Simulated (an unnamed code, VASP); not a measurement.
# One calculation of TaBiO, two programs

```
CELL_PARAMETERS angstrom
6.02708 0.00000 0.01541
0.00000 5.70589 0.00000
-0.00217 0.00000 6.97665
ATOMIC_POSITIONS crystal
Ta 0.86369 0.92730 0.85937
Ta 0.13631 0.42730 0.64063
Ta 0.13631 0.07270 0.14063
Ta 0.86369 0.57270 0.35937
Bi 0.41095 0.72725 0.89969
Bi 0.58905 0.22725 0.60031
Bi 0.58905 0.27275 0.10031
Bi 0.41095 0.77275 0.39969
O 0.92176 0.71728 0.63418
O 0.07824 0.21728 0.86582
O 0.07824 0.28272 0.36582
O 0.92176 0.78272 0.13418
```

Alike in both runs: functional PBE; k mesh 6 × 6 × 6; occupations gaussian, width 0.01 eV; no spin polarisation.

The unnamed code relaxed the structure, and its values are those at the end. VASP's run is a single point on that final structure, the one shown.

|  | VASP | unnamed code |
| --- | --- | --- |
| version | VASP 6.6.1 | unnamed code |
| potentials or method | VASP PAW PBE potentials, release 64 (Ta_pv, Bi_d, O) | scalar-relativistic, plane waves, PAW |
| plane-wave cutoff (eV) | 520 | 420 |
| valence electrons in the cell | 128 | 136 |

The unnamed code gave:

```
gap on the k mesh at the Fermi level (eV) : none
pressure (GPa)                            : 0.0
rms of the force components (eV/Å)        : 0.003
```

Task: What did VASP give for the same quantities?

Result: gap on the k mesh at the Fermi level (eV): none; pressure (GPa): 0.2; rms of the force components (eV/Å): 0.019.

A gap of «none» marks a metal or a gap that the smearing closes. VASP's potentials hold 128 valence electrons a cell and the unnamed code's 136, so a difference there can come from the potentials and not from the codes.

Spin-orbit coupling is off throughout.

How long it took:

|  | unnamed code | VASP |
| --- | --- | --- |
| wall time | 13 min | not given |
| run on | 1 thread | 4 cores (one MPI rank each) |
| processor | Arm Neoverse V2 | virtual AMD Turin |
| launch command | `dft run input.yaml --threads 1 --pin off --max-ram 2560MiB --backend cpu --events-out ev --progress --plain --runs-dir out` | `mpirun -np 4 vasp_std > vasp.out` |

Each time is that of a single run on a host shared with other jobs, which can slow it. The unnamed code's time covers its whole relaxation, of 6 steps. The unnamed code was a development build.
